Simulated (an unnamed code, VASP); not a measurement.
## One calculation of Al3GaAs4, two programs

```
CELL_PARAMETERS angstrom
5.43887 0.00000 0.00000
0.00000 5.43887 0.00000
0.00000 0.00000 5.43887
ATOMIC_POSITIONS crystal
Al 0.50000 0.00000 0.00000
Al 0.00000 0.00000 0.50000
Al 0.00000 0.50000 0.00000
Ga 0.50000 0.50000 0.50000
As 0.75000 0.25000 0.75000
As 0.75000 0.75000 0.25000
As 0.25000 0.25000 0.25000
As 0.25000 0.75000 0.75000
```

Alike in both runs: task relaxation of cell and atoms; functional PBE; k mesh 4 × 4 × 4; occupations gaussian, width 0.1 eV; no spin polarisation.

|  | VASP | unnamed code |
| --- | --- | --- |
| version | VASP 6.6.1 | unnamed code |
| potentials or method | VASP PAW PBE potentials, release 64 (Al, Ga_d, As), cutoff 600 eV | scalar-relativistic, plane waves, PAW |
| valence electrons in the cell | 42 | 82 |

```csv
,VASP,unnamed code,unnamed code less VASP
"gap on the k mesh at the Fermi level, each at its own relaxed structure (eV)",1.03,1.04,+0.004
relaxed volume (Å³/atom),23.53,23.51,-0.022
relaxed cell length with the largest relative difference (Å),5.731,5.730,-0.0018
```

VASP's potentials hold 42 valence electrons a cell and the unnamed code's 82, so a difference there can come from the potentials and not from the codes.

Noted on VASP's run: the volume moved by over 15 %.

Run times:

|  | VASP | unnamed code |
| --- | --- | --- |
| wall time | not given | 47 s |
| run on | 1 core | 1 thread |
| processor | AMD EPYC 7R43 (Zen 3) | Arm Neoverse V1 |
| launch command | `mpirun -np 1 vasp_std > vasp.out` | `dft run input.yaml --threads 1 --pin off --max-ram 2560MiB --backend cpu --events-out ev --progress --plain --runs-dir out` |

Each run was timed once on a host shared with other jobs, which can slow it. The unnamed code's time covers its whole relaxation, of 5 steps. The unnamed code was a development build.
